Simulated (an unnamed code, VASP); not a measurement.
Two plane-wave programs on ZrS2

The input POSCAR:

```
ZrS2
1.0
    3.6743990850      0.0000000000      0.0000000000
   -1.8371995425      3.1821229513      0.0000000000
    0.0000000000      0.0000000000      5.8568562742
Zr S
1 2
Direct
    0.0000000000      0.0000000000      0.0000000000
    0.3333333333      0.6666666667      0.2462324599
    0.6666666667      0.3333333333      0.7537675401
```

INCAR.step1

```
SYSTEM = ZrS2
PREC = Accurate
ENCUT = 550
ISMEAR = -1
SIGMA = 0.02
LREAL = .False.
LASPH = .True.
NELM = 200
MAGMOM = 0 0 0 0 0 0 0 0 0
LSORBIT = .True.
GGA_COMPAT = .False.
LMAXMIX = 4
NBANDS = 37
GGA = PE
ALGO = Normal
EDIFF = 1E-5
LWAVE = .True.
LCHARG = .False.
```

Contents of INCAR.step2:

```
SYSTEM = ZrS2
PREC = Accurate
ENCUT = 550
EDIFF = 1E-6
ISMEAR = -1
SIGMA = 0.02
LREAL = .False.
LASPH = .True.
NELM = 200
ALGO = Normal
ISIF = 2
LWAVE = .False.
LCHARG = .False.
MAGMOM = 0 0 0 0 0 0 0 0 0
LORBIT = 11
LSORBIT = .True.
GGA_COMPAT = .False.
LORBMOM = .True.
LMAXMIX = 4
METAGGA = R2SCAN
LMIXTAU = .True.
NBANDS = 37
ISTART = 1
```

The input KPOINTS:

```
regular mesh
0
Gamma
  12 12 4
  0 0 0
```

Input for the unnamed code:

```yaml
crystal:
  lattice:
    - [3.674399085, 0.0, 0.0]
    - [-1.8371995425, 3.1821229513, 0.0]
    - [0.0, 0.0, 5.8568562742]
  atoms:
    - { symbol: Zr, position: [0.0, 0.0, 0.0] }
    - { symbol: S, position: [0.3333333333, 0.6666666667, 0.2462324599] }
    - { symbol: S, position: [0.6666666667, 0.3333333333, 0.7537675401] }
kpoints:
  mp_grid: { grid: [12, 12, 4] }
  band_path:
    path:
      - [0.0, 0.0, 0.0]
      - [0.5, 0.0, 0.0]
      - [0.3333333333, 0.3333333333, 0.0]
      - [0.0, 0.0, 0.5]
      - [0.5, 0.0, 0.5]
      - [0.3333333333, 0.3333333333, 0.5]
      - [-0.088542, 0.041667, 0.0]
      - [0.0, 0.5, 0.5]
    npoints: 1
hamiltonian:
  xc: r2scan
scf:
  occupations: { method: fermi_dirac, width: 0.02 }
  n_extra_bands: 8
magnetization:
  noncollinear: true
  spin_orbit: true
output:
  forces: true
  stress: true
  eigenvalues: true
```

Alike in both runs: task single point; functional r2SCAN; k mesh 12 × 12 × 4; occupations fermi-dirac, width 0.02 eV; non-collinear spin, spin-orbit coupling.

|  | VASP | unnamed code |
| --- | --- | --- |
| version | VASP 6.6.1 | unnamed code |
| potentials or method | VASP PAW PBE potentials, release 64 (Zr_sv, S) | plane waves, PAW |
| plane-wave cutoff (eV) | 550 | 500 |
| valence electrons in the cell | 24 | 24 |

```csv
,VASP,unnamed code,unnamed code less VASP
pressure (GPa),0.9,0.9,+0.03
"traceless stress, the component that is largest in VASP (GPa)",0.05,0.04,-0.017
rms of the force components (eV/Å),0.016,0.017,+0.0012
```

VASP's potentials were made for PBE, not for r2SCAN. Atom by atom the forces differ by 0.001 eV/Å (rms over components). With one functional, cell and mesh, what is left measures potentials, basis and numerics.

Time and hardware:

- unnamed code: 13 s of wall time on 1 NVIDIA H100 GPU, with 2 threads of an AMD EPYC 7R13 (Zen 3).

Each time is that of a single run on a host shared with other jobs, which can slow it. A run may also have computed things that aren't shown. The unnamed code was a development build. These times show the scale of the cost.
